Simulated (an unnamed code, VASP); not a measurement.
Two plane-wave programs on Zn2GeN2

```
Zn Ge N
1.0
     4.56570    0.00000    0.00000
    -2.28285    3.95401    0.00000
     0.00000    0.00000    9.49069
Zn Ge N
2 1 2
Direct
  0.33333 0.66667 0.46855
  0.66667 0.33333 0.53145
  0.00000 0.00000 0.50000
  0.00000 0.00000 0.94193
  0.00000 0.00000 0.05807
```

Alike in both runs: functional PBE; k mesh 3 × 3 × 4; occupations gaussian, width 0.1 eV; no spin polarisation.

The unnamed code relaxed the structure, and its values are those at the end. VASP's run is a single point on that final structure, the one shown.

```csv
,VASP,unnamed code
version,VASP 6.6.1,unnamed code
potentials or method,"VASP PAW PBE potentials, release 64 (Zn, Ge_d, N)","scalar-relativistic, plane waves, PAW"
plane-wave cutoff (eV),520,420
valence electrons in the cell,48,48
```

```tsv
	VASP	unnamed code	unnamed code less VASP
gap on the k mesh at the Fermi level (eV)	none	none	-
pressure (GPa)	0.6	0.0	-0.59
rms of the force components (eV/Å)	0.645	0.010	-0.6352
```

A gap of «none» marks a metal or a gap that the smearing closes. One of these differences is far larger than is usual between the two programs; its cause wasn't traced. The functional is the same, so the differences come from potentials, cutoffs and numerics.

The k mesh is coarse, so the values compare programs but aren't converged. Noted on VASP's run: the standard files for N, O and F lose accuracy on very short bonds.

Run times:

|  | unnamed code | VASP |
| --- | --- | --- |
| wall time | 9.2 min | not given |
| run on | 1 thread | 1 core |
| processor | Intel Xeon at 2.5 GHz (Skylake/Cascade Lake) | Intel Xeon 8259CL |
| launch command | `dft run input.yaml --threads 1 --pin off --max-ram 2560MiB --backend cpu --events-out ev --progress --plain --runs-dir out` | `mpirun -np 1 vasp_std > vasp.out` |

Each run was timed once on a host shared with other jobs, which can slow it. The unnamed code's time covers its whole relaxation, of 71 steps. The unnamed code was a development build.
